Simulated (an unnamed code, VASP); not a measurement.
Two plane-wave programs on SiO2

```
Si O
1.0
     7.16000    0.00000    0.00000
     0.00000    7.16000    0.00000
     0.00000    0.00000    7.16000
Si O
8 16
Direct
  0.28071 0.28071 0.28071
  0.21929 0.71929 0.78071
  0.78071 0.21929 0.71929
  0.71929 0.78071 0.21929
  0.02058 0.02058 0.02058
  0.47942 0.97942 0.52058
  0.52058 0.47942 0.97942
  0.97942 0.52058 0.47942
  0.15054 0.15054 0.15054
  0.34946 0.84946 0.65054
  0.65054 0.34946 0.84946
  0.84946 0.65054 0.34946
  0.63982 0.66158 0.04343
  0.86018 0.33842 0.54343
  0.13982 0.83842 0.95657
  0.36018 0.16158 0.45657
  0.04343 0.63982 0.66158
  0.54343 0.86018 0.33842
  0.95657 0.13982 0.83842
  0.45657 0.36018 0.16158
  0.66158 0.04343 0.63982
  0.33842 0.54343 0.86018
  0.83842 0.95657 0.13982
  0.16158 0.45657 0.36018
```

Alike in both runs: task electric field gradients; functional r2SCAN; k mesh 4 × 4 × 4; occupations fermi-dirac, width 0.02 eV; no spin polarisation.

|  | VASP | unnamed code |
| --- | --- | --- |
| version | VASP 6.6.1 | unnamed code |
| potentials or method | VASP PAW PBE potentials, release 64 (Si, O) | plane-wave PAW, scalar-relativistic |
| plane-wave cutoff (eV) | 520 | 500 |
| valence electrons in the cell | 128 | 128 |

The unnamed code gave:

| Property | Result |
| --- | --- |
| gap on the k mesh at the Fermi level (eV) | 6.30 |
| pressure (GPa) | -3.8 |
| rms of the force components (eV/Å) | 0.111 |
| size of Vzz on the site where it differs most (V/Å²) | 108.8 |

Question: Which values does VASP return?

Answer: gap on the k mesh at the Fermi level (eV): 6.29; pressure (GPa): -3.4; rms of the force components (eV/Å): 0.105; size of Vzz on the site where it differs most (V/Å²): 99.0.

VASP's potentials were made for PBE, not for r2SCAN. Atom by atom the forces differ by 0.011 eV/Å (rms over components).

How long it took:

|  | VASP | unnamed code |
| --- | --- | --- |
| wall time | not given | 46 s |
| run on | 1 core | 1 thread |
| processor | Intel Xeon 8259CL | Intel Xeon 6975P-C (Granite Rapids) |
| launch command | `mpirun -np 1 vasp_std > vasp.out` | `dft run input.yaml --threads 1 --pin off --max-ram 3072MiB --backend cpu --events-out ev --progress --plain --runs-dir out` |

Each time is that of a single run on a host shared with other jobs, which can slow it. A time includes anything else that the run computed. The unnamed code was a development build. These times show the scale of the cost.
